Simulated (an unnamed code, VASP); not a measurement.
**CdI2 in VASP and in the unnamed code**

```xyz
3
Lattice="4.1548 0.0000 0.0000 -2.0774 3.5982 0.0000 0.0000 0.0000 30.7200" Properties=species:S:1:pos:R:3 pbc="T T T"
I     0.0000    2.3988    7.0371
I     2.0774    1.1994   10.4229
Cd    0.0000    0.0000    8.7300
```

Alike in both runs: functional LDA; k mesh 12 × 12 × 1; occupations gaussian, width 0.03 eV; no spin polarisation.

The unnamed code relaxed the structure, and its values are those at the end. VASP's run is a single point on that final structure, the one shown.

```csv
,VASP,unnamed code
version,VASP 6.6.1,unnamed code
potentials or method,"VASP PAW LDA potentials, release 64 (I, Cd)","scalar-relativistic, plane waves, PAW"
plane-wave cutoff (eV),400,420
valence electrons in the cell,26,54
```

The unnamed code gave:

* gap on the k mesh at the Fermi level (eV): 2.34
* least direct gap on the mesh (eV): 2.59
* rms of the force components (eV/Å): 0.002

Question: Estimate VASP's values.

Answer: gap on the k mesh at the Fermi level (eV): 2.34; least direct gap on the mesh (eV): 2.60; rms of the force components (eV/Å): 0.016.

The unnamed code warns that its potentials were made for another functional, while VASP's fit it. LDA's correlation is that of Perdew and Zunger in VASP and of Perdew and Wang (1992) in the unnamed code. VASP's potentials hold 26 valence electrons a cell and the unnamed code's 54, so a difference there can come from the potentials and not from the codes. The unnamed code's warnings: slab cell height set, structure snapped to symmetry.

Spin-orbit coupling is off throughout.

How long it took:

|  | VASP | unnamed code |
| --- | --- | --- |
| wall time | not given | 9.7 s |
| run on | 1 core | 4 threads |
| processor | Intel Xeon 8259CL | AMD EPYC 9R45 (Zen 5) |
| launch command | `mpirun -np 1 vasp_std > vasp.out` | `dft run input.yaml --threads 4 --pin off --max-ram 11264MiB --backend cpu --events-out ev --progress --plain --runs-dir out` |

Each run was timed once on a host shared with other jobs, which can slow it. The unnamed code's time covers its whole relaxation, of 6 steps. The unnamed code was a development build. These times show the scale of the cost.
